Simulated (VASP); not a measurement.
# CoO (F-43m) in VASP: a series of runs, part 2 of 2

VASP 6.6.1. Earlier steps stand in the parts before.

## Step 3: Single point, PBE, collinear spin, ferromagnetic start

This run uses another cell than the first one, of 12.87 Å³/atom, 0.943 times its volume.

File INCAR:

```
PREC = Accurate
ENCUT = 520
EDIFF = 1E-6
ISMEAR = 0
SIGMA = 0.014
LREAL = False
LASPH = True
NELM = 150
ALGO = Normal
ISIF = 2
LWAVE = False
LCHARG = False
ISPIN = 2
MAGMOM = 2 0
LORBIT = 11
LMAXMIX = 4
GGA = PE
NBANDS = 18
```

File KPOINTS:

```
Automatic mesh
0
Gamma
  10 10 10
```

File POSCAR:

```
CoO
1.0
    0.0000000000      2.3436418400      2.3436418400
    2.3436418400      0.0000000000      2.3436418400
    2.3436418400      2.3436418400      0.0000000000
Co O
1 1
Direct
    0.0000000000      0.0000000000      0.0000000000
    0.2500000000      0.2500000000      0.2500000000
```

Potentials or basis: VASP PAW PBE potentials, release 64 (Co, O).

Launch:

```console
$ cat potpaw_PBE.64/Co/POTCAR potpaw_PBE.64/O/POTCAR > POTCAR
$ mpirun -np 1 vasp_std > vasp.out
```

OUTCAR:

```text
PREC = Accurate
   ENCUT = 520
   EDIFF = 1E-6
   ISMEAR = 0
   LREAL = False
   LASPH = True
   NELM = 150
   ISIF = 2
   ISPIN = 2
   LORBIT = 11
   GGA = PE

 ion  position               nearest neighbor table
   1  0.000  0.000  0.000-   2 2.03   2 2.03   2 2.03   2 2.03
   2  0.250  0.250  0.250-   1 2.03   1 2.03   1 2.03   1 2.03

  LATTYP: Found a face centered cubic cell.
 ALAT       =     4.6872836800

  Lattice vectors:

 A1 = (   0.0000000000,   2.3436418400,   2.3436418400)
 A2 = (   2.3436418400,   0.0000000000,   2.3436418400)
 A3 = (   2.3436418400,   2.3436418400,   0.0000000000)

Analysis of symmetry for initial positions (statically):
=====================================================================
 Subroutine PRICEL returns:
 Original cell was already a primitive cell.

 Routine SETGRP: Setting up the symmetry group for a
 face centered cubic supercell.

 Subroutine GETGRP returns: Found 24 space group operations
 (whereof 24 operations were pure point group operations)
 out of a pool of 48 trial point group operations.

The static configuration has the point symmetry T_d .

Analysis of symmetry for dynamics (positions and initial velocities):
=====================================================================
 Subroutine PRICEL returns:
 Original cell was already a primitive cell.

 Routine SETGRP: Setting up the symmetry group for a
 face centered cubic supercell.

 Subroutine GETGRP returns: Found 24 space group operations
 (whereof 24 operations were pure point group operations)
 out of a pool of 48 trial point group operations.

The dynamic configuration has the point symmetry T_d .

Analysis of structural, dynamic, and magnetic symmetry:
=====================================================================
 Subroutine PRICEL returns:
 Original cell was already a primitive cell.

 Routine SETGRP: Setting up the symmetry group for a
 face centered cubic supercell.

 Subroutine GETGRP returns: Found 24 space group operations
 (whereof 24 operations were pure point group operations)
 out of a pool of 48 trial point group operations.

The overall configuration has the point symmetry T_d .

 Subroutine INISYM returns: Found 24 space group operations
 (whereof 24 operations are pure point group operations),
 and found     1 'primitive' translations

----------------------------------------------------------------------------------------

                                     Primitive cell

  volume of cell :      25.7456

  direct lattice vectors                    reciprocal lattice vectors
     0.000000000  2.343641840  2.343641840    -0.213343179  0.213343179  0.213343179
     2.343641840  0.000000000  2.343641840     0.213343179 -0.213343179  0.213343179
     2.343641840  2.343641840  0.000000000     0.213343179  0.213343179 -0.213343179

  length of vectors
     3.314410075  3.314410075  3.314410075     0.369521225  0.369521225  0.369521225

  position of ions in fractional coordinates (direct lattice)
     0.000000000  0.000000000  0.000000000
     0.250000000  0.250000000  0.250000000

  ion indices of the primitive-cell ions
   primitive index   ion index
                 1           1
                 2           2

[... 61 lines left out ...]
 SYSTEM =  unknown system
   PREC   = accura    normal or accurate (medium, high low for compatibility)
   ISTART =      0    job   : 0-new  1-cont  2-samecut
   ICHARG =      2    charge: 1-file 2-atom 10-const
   ISPIN  =      2    spin polarized calculation?
   LNONCOLLINEAR =      F non collinear calculations
   LSORBIT =      F    spin-orbit coupling
   LASPH  =      T    aspherical Exc in radial PAW
   ENCUT  =  520.0 eV  38.22 Ry    6.18 a.u.   6.16  6.16  6.16*2*pi/ulx,y,z
   NELM   =    150;   NELMIN=  2; NELMDL= -5     # of ELM steps
   EDIFF  = 0.1E-05   stopping-criterion for ELM
   LREAL  =      F    real-space projection
   EDIFFG = 0.1E-04   stopping-criterion for IOM
   NSW    =      0    number of steps for IOM
   IBRION =     -1    ionic relax: 0-MD 1-quasi-New 2-CG
   NFREE  =      0    steps in history (QN), initial steepest desc. (CG)
   ISIF   =      2    stress and relaxation
   ISYM   =      2    0-nonsym 1-usesym 2-fastsym
   POTIM  = 0.5000    time-step for ionic-motion
   TEBEG  =    0.0;   TEEND  =   0.0 temperature during run
   PSTRESS=    0.0 pullay stress
   NELECT =      15.0000    total number of electrons
   NUPDOWN=      -1.0000    fix difference up-down
   EMIN   =  10.00;   EMAX   =-10.00  energy-range for DOS
   EFERMI =   0.00;   METHOD = LEGACY
   ISMEAR =     0;   SIGMA  =   0.01  broadening in eV -4-tet -1-fermi 0-gaus
   EFERMI_NEDOS =   21; number of points for ismear=-14 and -15
   IALGO  =     38    algorithm
   IMIX   =      4    mixing-type and parameters
     AMIX     =   0.40;   BMIX     =  1.00
     AMIX_MAG =   1.60;   BMIX_MAG =  1.00
  volume/ion in A,a.u.               =      12.87        86.87
  Fermi-wavevector in a.u.,A,eV,Ry     =   1.367322  2.583863 25.437022  1.869568
  Thomas-Fermi vector in A             =   2.493384
   LORBIT       =     11    0 simple, 1 ext, 2 COOP (PROOUT), +10 PAW based schemes
   GGA     = PE    functional components
   LHFCALC =     F    Hartree Fock is set to
   AEXX    =    0.0000 exact exchange contribution
   IVDW    =     0    specifies the selected vdW correction
   LEPSILON=     F    determine dielectric tensor
   LRPA    =     F    only Hartree local field effects (RPA)
 spin polarized calculation
 Gauss-broadening in eV      SIGMA  =   0.01
  energy-cutoff  :      520.00
  volume of cell :       25.75
 maximum number of plane-waves:       701
 NGX is ok and might be reduce to    28
   NGX = 13   NGY = 13   NGZ = 13

 number of electron      14.9999998 magnetization       2.9781687

 Free energy of the ion-electron system (eV)
  ---------------------------------------------------
  ext. energy  EPLUGINS =         0.00000000
  ---------------------------------------------------
  free energy    TOTEN  =       -13.24850264 eV

  energy without entropy =      -13.24839671  energy(sigma->0) =      -13.24844968

 E-fermi :   4.6187     XC(G=0): -10.5638

 val. band max:        4.6168811988   @ k =   0.1000   0.0000   0.0000
 cond. band min:       4.6413329518   @ k =  -0.4000   0.5000   0.1000
 fundamental gap:      0.0244517530
 Fermi energy:         4.6187222396

 spin component 1

 k-point     1 :       0.0000    0.0000    0.0000
  band No.  band energies     occupation
      1     -14.4348      1.00000
      2      -0.7915      1.00000
      3      -0.7915      1.00000
      4      -0.7915      1.00000
      5       2.5157      1.00000
      6       2.5158      1.00000
[... 493 lines left out ...]
     17      29.7523      0.00000
     18      31.4607      0.00000

 [... further k-points ...]

 spin component 2

 k-point     1 :       0.0000    0.0000    0.0000
  band No.  band energies     occupation
      1     -13.8632      1.00000
      2       0.5542      1.00000
      3       0.5543      1.00000
      4       0.5544      1.00000
      5       4.2586      1.00000
      6       4.2589      1.00000
[... 493 lines left out ...]
     17      30.2656      0.00000
     18      31.9716      0.00000

 [... further k-points ...]
[... 5 lines left out ...]
  --------------------------------------------------------------------------------------
  -------------------------------------------------------------------------------------
  Total       -1.9659528     -1.9659528     -1.9659528     -0.0000000      0.0000000     -0.0000000
  in kB     -122.3432286   -122.3432286   -122.3432286     -0.0000000      0.0000000     -0.0000000
  external PRESSURE =    -122.3432286 kB  Pullay stress =       0.0000000 kB

 VOLUME and BASIS-vectors are now :
 -----------------------------------------------------------------------------
  energy-cutoff  :      520.00
  volume of cell :       25.75
      direct lattice vectors                 reciprocal lattice vectors
     0.000000000  2.343641840  2.343641840    -0.213343179  0.213343179  0.213343179
     2.343641840  0.000000000  2.343641840     0.213343179 -0.213343179  0.213343179
     2.343641840  2.343641840  0.000000000     0.213343179  0.213343179 -0.213343179

 POSITION                                       TOTAL-FORCE (eV/Angst)
 -----------------------------------------------------------------------------------
      0.00000      0.00000      0.00000        -0.000000     -0.000000     -0.000000
      1.17182      1.17182      1.17182         0.000000      0.000000      0.000000
 -----------------------------------------------------------------------------------
    total drift:                                0.000000      0.000000      0.000000

  FREE ENERGIE OF THE ION-ELECTRON SYSTEM (eV)
  ---------------------------------------------------
  free  energy   TOTEN  =       -13.2485026384 eV

  energy  without entropy=      -13.2483967127  energy(sigma->0) =      -13.24844968

 total charge

# of ion       s       p       d       tot
------------------------------------------
    1        0.310   0.359   7.127   7.795
    2        1.551   3.393   0.000   4.944
--------------------------------------------------
tot          1.860   3.752   7.127  12.738

 magnetization (x)

# of ion       s       p       d       tot
------------------------------------------
    1        0.020   0.043   2.483   2.546
    2        0.020   0.304   0.000   0.324
--------------------------------------------------
tot          0.040   0.347   2.483   2.870
```

OSZICAR:

```text
N       E                     dE             d eps       ncg     rms          rms(c)
DAV:   1     0.836982607053E+02    0.83698E+02   -0.65357E+03  3416   0.885E+02
DAV:   2    -0.102168091893E+02   -0.93915E+02   -0.81162E+02  3552   0.217E+02
DAV:   3    -0.160036559282E+02   -0.57868E+01   -0.55811E+01  3894   0.587E+01
DAV:   4    -0.160733631384E+02   -0.69707E-01   -0.69650E-01  4104   0.616E+00
DAV:   5    -0.160751861147E+02   -0.18230E-02   -0.18228E-02  4180   0.102E+00    0.175E+01
DAV:   6    -0.161889089307E+02   -0.11372E+00   -0.33257E+01  4056   0.721E+01    0.278E+01
DAV:   7    -0.133131143808E+02    0.28758E+01   -0.20320E+01  4080   0.616E+01    0.777E+00
DAV:   8    -0.132935683097E+02    0.19546E-01   -0.87961E-01  3842   0.893E+00    0.385E+00
DAV:   9    -0.132529358188E+02    0.40632E-01   -0.47778E-01  4694   0.860E+00    0.170E+00
DAV:  10    -0.132441463183E+02    0.87895E-02   -0.14010E-01  4418   0.469E+00    0.640E-01
DAV:  11    -0.132484844289E+02   -0.43381E-02   -0.15824E-02  4010   0.109E+00    0.279E-01
DAV:  12    -0.132483350316E+02    0.14940E-03   -0.51649E-04  4462   0.214E-01    0.966E-02
DAV:  13    -0.132484706862E+02   -0.13565E-03   -0.20431E-04  4224   0.150E-01    0.115E-01
DAV:  14    -0.132484906386E+02   -0.19952E-04   -0.96172E-05  4064   0.110E-01    0.377E-02
DAV:  15    -0.132485022234E+02   -0.11585E-04   -0.10326E-04  4054   0.118E-01    0.678E-03
DAV:  16    -0.132485026384E+02   -0.41495E-06   -0.73700E-06  3924   0.255E-02
   1 F= -.13248503E+02 E0= -.13248450E+02  d E =-.105926E-03  mag=     2.9782
```

stdout:

```text
POSCAR found type information on POSCAR CoO
 POSCAR found :  2 types and       2 ions
 scaLAPACK will be used
 LDA part: xc-table for (Slater+PW92), standard interpolation
 POSCAR, INCAR and KPOINTS ok, starting setup
 FFT: planning ... GRIDC
 FFT: planning ... GRID_SOFT
 FFT: planning ... GRID
 WAVECAR not read
 entering main loop
```

Run time: 41 s. Hardware: 1 thread of Intel Xeon Platinum 8488C (Sapphire Rapids), shared host; peak memory 0.19 GiB.

Results:

| Quantity | Value |
| --- | --- |
| Free energy | -13.2485 eV |
| Pressure | -12.2 GPa |
| Band gap on the k mesh | zero (filled and empty bands overlap) |
| Net moment | 2.98 μB per cell |
| Site moments | Co +2.55; O +0.32 μB |
| Valence electrons inside the program's atomic spheres | Co 7.79; O 4.94 |

Caveat: a cell with one magnetic atom can't hold antiferromagnetic order, which such compounds often take; semilocal functionals often make such compounds metallic where correlation or magnetic order opens a gap, which also shifts bond lengths.

## Step 4: Single point, PBE, collinear spin, ferromagnetic start

This run uses another cell than the first one, of 12.87 Å³/atom, 0.943 times its volume.

File INCAR:

```
SYSTEM = CoO
  PREC = Accurate
  ENCUT = 520
  EDIFF = 1E-6
  ISMEAR = 0
  SIGMA = 0.019000000000000003
  LREAL = .False.
  LASPH = .True.
  NELM = 150
  ALGO = Normal
  ISIF = 2
  LWAVE = .False.
  LCHARG = .False.
  ISPIN = 2
  MAGMOM = 2 0
  LORBIT = 11
  LMAXMIX = 4
  GGA = PE
  NBANDS = 18
```

File KPOINTS:

```
regular mesh
0
Gamma
  10 10 10
  0 0 0
```

POSCAR is that of step 3.

Launch:

```console
$ cat potpaw_PBE.64/Co/POTCAR potpaw_PBE.64/O/POTCAR > POTCAR
$ mpirun -np 1 vasp_std > vasp.out
```

Wall time 40 s (1 thread of Intel Xeon Platinum 8488C (Sapphire Rapids), shared host); peak memory 0.19 GiB.

Results (log left out):

```yaml
Free_energy: -13.2485 eV
Pressure: -12.2 GPa
Band_gap_on_the_k_mesh: zero (filled and empty bands overlap)
Net_moment: 2.98 μB per cell
Site_moments: Co +2.55; O +0.32 μB
Valence_electrons_inside_the_program's_atomic_spheres: Co 7.79; O 4.94
```

Levels at points of the mesh, in eV from the Fermi level:
Spin up:
| k point | band 5 | band 6 | band 7 | band 8 | band 9 | band 10 | band 11 | band 12 | band 13 | band 14 |
| --- | --- | --- | --- | --- | --- | --- | --- | --- | --- | --- |
| (0.00, 0.00, 0.00) | -2.10 | -2.10 | 0.05 | 0.05 | 0.05 | 0.06 | 13.38 | 13.38 | 13.38 | 19.16 |
| (0.50, 0.00, 0.00) | -2.54 | -2.10 | -2.10 | -0.65 | -0.65 | 5.26 | 6.61 | 12.89 | 12.89 | 16.42 |
| (0.50, 0.50, 0.00) | -3.01 | -1.86 | -1.80 | -1.80 | -1.50 | 4.94 | 8.92 | 10.68 | 13.29 | 13.29 |
Spin down:
```tsv
k point	band 2	band 3	band 4	band 5	band 6	band 7	band 8	band 9	band 10	band 11
(0.00, 0.00, 0.00)	-4.07	-4.07	-4.07	-0.36	-0.36	0.63	2.52	2.52	2.52	13.88
(0.50, 0.00, 0.00)	-5.51	-3.90	-3.90	-0.15	-0.15	0.49	1.76	1.76	5.80	7.42
(0.50, 0.50, 0.00)	-5.56	-3.71	-3.71	-0.30	-0.06	0.09	1.11	1.11	5.94	9.83
```

Caveat: a cell with one magnetic atom can't hold antiferromagnetic order, which such compounds often take; semilocal functionals often make such compounds metallic where correlation or magnetic order opens a gap, which also shifts bond lengths.

## Step 5: Single point, PBE, collinear spin, ferromagnetic start

This run uses another cell than the first one, of 12.87 Å³/atom, 0.943 times its volume.

File INCAR:

```
ALGO = Normal ; EDIFF = 1E-6
ENCUT = 520 ; GGA = PE
ISIF = 2 ; ISMEAR = 0
ISPIN = 2 ; LASPH = True
LCHARG = False ; LMAXMIX = 4
LORBIT = 11 ; LREAL = False
LWAVE = False ; MAGMOM = 2 0
NBANDS = 18 ; NELM = 150
PREC = Accurate ; SIGMA = 0.02
```

File KPOINTS:

```
k-points
0
Gamma
  10 10 10
```

POSCAR is that of step 4.

Launch:

```console
$ cat potpaw_PBE.64/Co/POTCAR potpaw_PBE.64/O/POTCAR > POTCAR
$ mpirun -np 1 vasp_std > vasp.out
```

Wall time 39 s (1 thread of Intel Xeon Platinum 8488C (Sapphire Rapids), shared host); peak memory 0.19 GiB.

Results (log left out):

- Free energy: -13.2486 eV
- Pressure: -12.2 GPa
- Band gap on the k mesh: zero (filled and empty bands overlap)
- Net moment: 2.98 μB per cell
- Site moments: Co +2.55; O +0.32 μB
- Valence electrons inside the program's atomic spheres: Co 7.79; O 4.94

Levels at points of the mesh, in eV from the Fermi level:
Spin up:
| k point | band 5 | band 6 | band 7 | band 8 | band 9 | band 10 | band 11 | band 12 | band 13 | band 14 |
| --- | --- | --- | --- | --- | --- | --- | --- | --- | --- | --- |
| (0.00, 0.00, 0.00) | -2.10 | -2.10 | 0.05 | 0.05 | 0.05 | 0.06 | 13.38 | 13.38 | 13.38 | 19.16 |
| (0.50, 0.00, 0.00) | -2.54 | -2.10 | -2.10 | -0.65 | -0.65 | 5.26 | 6.61 | 12.89 | 12.89 | 16.42 |
| (0.50, 0.50, 0.00) | -3.01 | -1.86 | -1.80 | -1.80 | -1.50 | 4.94 | 8.92 | 10.68 | 13.29 | 13.29 |
Spin down:
| k point | band 3 | band 4 | band 5 | band 6 | band 7 | band 8 | band 9 | band 10 |
| --- | --- | --- | --- | --- | --- | --- | --- | --- |
| (0.00, 0.00, 0.00) | -4.07 | -4.07 | -0.36 | -0.36 | 0.63 | 2.52 | 2.52 | 2.52 |
| (0.50, 0.00, 0.00) | -3.90 | -3.90 | -0.15 | -0.15 | 0.49 | 1.76 | 1.76 | 5.80 |
| (0.50, 0.50, 0.00) | -3.71 | -3.71 | -0.30 | -0.06 | 0.09 | 1.11 | 1.11 | 5.94 |

Caveat: a cell with one magnetic atom can't hold antiferromagnetic order, which such compounds often take; semilocal functionals often make such compounds metallic where correlation or magnetic order opens a gap, which also shifts bond lengths. With open d or f shells a metallic result of PBE can be an artefact of self-interaction; +U or a hybrid may open a gap.

## Step 6: The runs side by side

| cell | smearing | gap on the mesh (eV) | pressure (GPa) | moment (μB) |
| --- | --- | --- | --- | --- |
| a = 3.379 Å, angles 60.0°, 2 atoms | fermi-dirac 0.05 eV | - | -16.2 | 3.00 |
| a = 3.314 Å, angles 60.0°, 2 atoms | gaussian 0.014 eV | none | -12.2 | 2.98 |
| a = 3.314 Å, angles 60.0°, 2 atoms | gaussian 0.019 eV | none | -12.2 | 2.98 |
| a = 3.314 Å, angles 60.0°, 2 atoms | gaussian 0.02 eV | none | -12.2 | 2.98 |

Alike in all rows: task single point; level PBE; potentials or basis VASP PAW PBE potentials, release 64 (Co, O); spin collinear, ferromagnetic start; k mesh 10 × 10 × 10; cutoff (eV) 520.

Caveats: a cell with one magnetic atom can't hold antiferromagnetic order, which such compounds often take; semilocal functionals often make such compounds metallic where correlation or magnetic order opens a gap, which also shifts bond lengths.

Total energies depend on the potentials used, so only differences within one code and one set of settings carry meaning.
